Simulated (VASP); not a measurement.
Input of a VASP 6.6.1 run:

The input INCAR:

```
PREC = Accurate
ENCUT = 600
EDIFF = 1E-6
ISMEAR = 0
SIGMA = 0.1
LREAL = F
LASPH = T
NELM = 200
ALGO = Normal
ISIF = 2
LWAVE = F
LCHARG = T
ISPIN = 2
MAGMOM = 4 0 0 0 0 0 0
LORBIT = 11
LMAXMIX = 4
GGA = PE
LELF = T
LVHAR = T
NBANDS = 29
GGA_COMPAT = F
```

The input KPOINTS:

```
regular mesh
0
Gamma
  4 4 4
```

Contents of POSCAR:

```
FeSi6
1.0
    4.8965178600      0.0000000000      0.0000000000
    0.0000000000      4.8965178600      0.0000000000
    0.0000000000      0.0000000000      4.8965178600
Fe Si
1 6
Direct
    0.0000000000      0.0000000000      0.0000000000
    0.2099999900      0.5000000000      0.5000000000
    0.5000000000      0.2099999900      0.5000000000
    0.7900000100      0.5000000000      0.5000000000
    0.5000000000      0.7900000100      0.5000000000
    0.5000000000      0.5000000000      0.2099999900
    0.5000000000      0.5000000000      0.7900000100
```

Potentials or basis: VASP PAW PBE potentials, release 64 (Fe, Si).

Run with:

```console
$ cat potpaw_PBE.64/Fe/POTCAR potpaw_PBE.64/Si/POTCAR > POTCAR
$ mpirun -np 1 vasp_std > vasp.out
```

**Question.** Predict the net moment.

**Answer.** -0.38 μB per cell.

**Question.** What does it give for the site moments?

**Answer.** Fe -0.28; Si -0.01 μB.

**Question.** Predict the pressure.

**Answer.** 65.9 GPa.

**Question.** Predict the largest force.

**Answer.** 10.784 eV/Å.

Forces in eV/Å, atoms in the order of the input:
```
Fe    0.000   0.000   0.000
Si  -10.784   0.000   0.000
Si    0.000 -10.784   0.000
Si   10.784   0.000   0.000
Si    0.000  10.784   0.000
Si    0.000   0.000 -10.784
Si    0.000   0.000  10.784
```

Caveat: the cell stands under pressure; forces of over 1 eV/Å act on the atoms, so gaps and moduli don't describe the material at rest.

The PBE single point behind this (7 atoms in its input) needed 3.7 min on one MPI rank of Intel Xeon 8481C. The host was shared with other jobs.
